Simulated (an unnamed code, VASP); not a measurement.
MoS2: VASP beside the unnamed code

```
Mo S
1.0
     1.59664    0.92182    6.76454
    -1.59664    0.92182    6.76454
     0.00000   -1.84364    6.76454
Mo S
1 2
Cartesian
  0.0000 0.0000 0.0000
  0.0000 0.0000 15.1126
  0.0000 0.0000 5.1810
```

Alike in both runs: functional PBE; k mesh 18 × 18 × 18; occupations gaussian, width 0.1 eV; no spin polarisation.

The unnamed code relaxed the structure, and its values are those at the end. VASP's run is a single point on that final structure, the one shown.

|  | VASP | unnamed code |
| --- | --- | --- |
| version | VASP 6.6.1 | unnamed code |
| potentials or method | VASP PAW PBE potentials, release 64 (Mo_sv, S) | scalar-relativistic, plane waves, PAW |
| plane-wave cutoff (eV) | 520 | 420 |
| valence electrons in the cell | 26 | 26 |

```tsv
	VASP	unnamed code	unnamed code less VASP
gap on the k mesh at the Fermi level (eV)	none	none	-
pressure (GPa)	-0.1	0.0	+0.09
rms of the force components (eV/Å)	0.004	0.000	-0.0037
```

A gap of «none» marks a metal or a gap that the smearing closes. With one functional, cell and mesh, what is left measures potentials, basis and numerics.

Cost of the runs:

|  | VASP | unnamed code |
| --- | --- | --- |
| wall time | not given | 7.8 min |
| run on | 1 core | 1 thread |
| processor | Intel Xeon Platinum 8375C (Ice Lake) | AMD EPYC (Zen 3) |
| launch command | `mpirun -np 1 vasp_std > vasp.out` | `dft run input.yaml --threads 1 --pin off --max-ram 2560MiB --backend cpu --events-out ev --progress --plain --runs-dir out` |

Each time is that of a single run on a shared host, so it is rough. The unnamed code's time covers its whole relaxation, of 12 steps. The unnamed code was a development build.
